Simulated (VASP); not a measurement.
TaRu:

```
Ta Ru
1.0
     1.65412   -2.34161    0.00000
     1.65412    2.34161    0.00000
     0.00000    0.00000    4.16242
Ta Ru
1 1
Direct
  0.50000 0.50000 0.50000
  0.00000 0.00000 0.00000
```

| Item | Value |
| --- | --- |
| Program | VASP 6.6.1 |
| Task | relaxation of cell and atoms |
| Functional | LDA |
| Potentials or basis | VASP PAW LDA potentials, release 64 (Ta_pv, Ru_pv) |
| Cutoff | 500 eV |
| k mesh | 8 × 8 × 5 |
| Occupations | fermi-dirac, width 0.1 eV |
| Spin | no spin polarisation |

At the start: pressure -12.9 GPa; volume 16.12 Å³/atom.

Q: How do energy, volume and symmetry change on relaxing?

A: Over 55 steps the energy falls by 180.6 meV/atom and the volume is 15.22 Å³/atom (-5.6 %); space group Cmmm (No. 65, to 0.1 Å) before, P4/mmm (No. 123, to 0.1 Å).

Step by step:
| step | energy change (eV) | largest force (eV/Å) | pressure (GPa) | volume (Å³) |
| --- | --- | --- | --- | --- |
| 1 | 0.0000 | 0.0000 | -12.90 | 32.24 |
| 3 | -0.0699 | 0.0000 | -0.69 | 30.69 |
| 5 | -0.0701 | 0.0000 | 0.24 | 30.58 |
| 7 | -0.0738 | 0.0000 | 0.31 | 30.53 |
| 9 | -0.0802 | 0.0000 | -2.84 | 30.93 |
| 11 | -0.1223 | 0.0000 | -13.58 | 32.40 |
| 13 | -0.1258 | 0.0000 | -14.06 | 32.47 |
| 15 | -0.1261 | 0.0000 | -14.11 | 32.48 |
| 17 | -0.1271 | 0.0000 | -14.36 | 32.51 |
| 19 | -0.1309 | 0.0000 | -15.32 | 32.64 |
| 21 | -0.1373 | 0.0000 | -16.52 | 32.80 |
| 23 | -0.1629 | 0.0000 | -16.06 | 32.71 |
| 25 | -0.2556 | 0.0000 | -13.82 | 32.26 |
| 27 | -0.3123 | 0.0000 | -8.36 | 31.43 |
| 29 | -0.3287 | 0.0000 | -3.96 | 30.89 |
| 31 | -0.3299 | 0.0000 | -3.51 | 30.84 |
| 33 | -0.3349 | 0.0000 | -2.22 | 30.69 |
| 35 | -0.3408 | 0.0000 | 0.53 | 30.38 |
| 37 | -0.3456 | 0.0000 | -0.66 | 30.51 |
| 39 | -0.3477 | 0.0000 | -5.35 | 31.05 |
| 41 | -0.3526 | 0.0000 | -3.16 | 30.79 |
| 43 | -0.3576 | 0.0000 | -1.93 | 30.66 |
| 45 | -0.3586 | 0.0000 | -1.23 | 30.58 |
| 47 | -0.3600 | 0.0000 | 0.53 | 30.39 |
| 49 | -0.3609 | 0.0000 | 0.02 | 30.44 |
| 51 | -0.3610 | 0.0000 | -0.19 | 30.46 |
| 53 | -0.3611 | 0.0000 | 0.23 | 30.42 |
| 55 | -0.3612 | 0.0000 | -0.02 | 30.45 |

Final structure:
```cif
data_structure
_symmetry_space_group_name_H-M 'P 1'
_symmetry_Int_Tables_number 1
_cell_length_a 3.1755
_cell_length_b 3.1755
_cell_length_c 3.0196
_cell_angle_alpha 90.000
_cell_angle_beta 90.000
_cell_angle_gamma 90.134
_cell_volume 30.45
loop_
_atom_site_label
_atom_site_type_symbol
_atom_site_fract_x
_atom_site_fract_y
_atom_site_fract_z
_atom_site_occupancy
Ta1 Ta 0.50000 0.50000 0.50000 1
Ru1 Ru 0.00000 0.00000 0.00000 1
```

Caveat: a cell axis changed by over 15 % at a fixed basis, so the end point is rough.

Run time: the LDA cell relaxation behind this (2 atoms in its input) took 8.1 min of wall time on one MPI rank of Intel Xeon 8481C. The command was `mpirun -np 1 vasp_std > vasp.out`. The host was shared with other jobs.
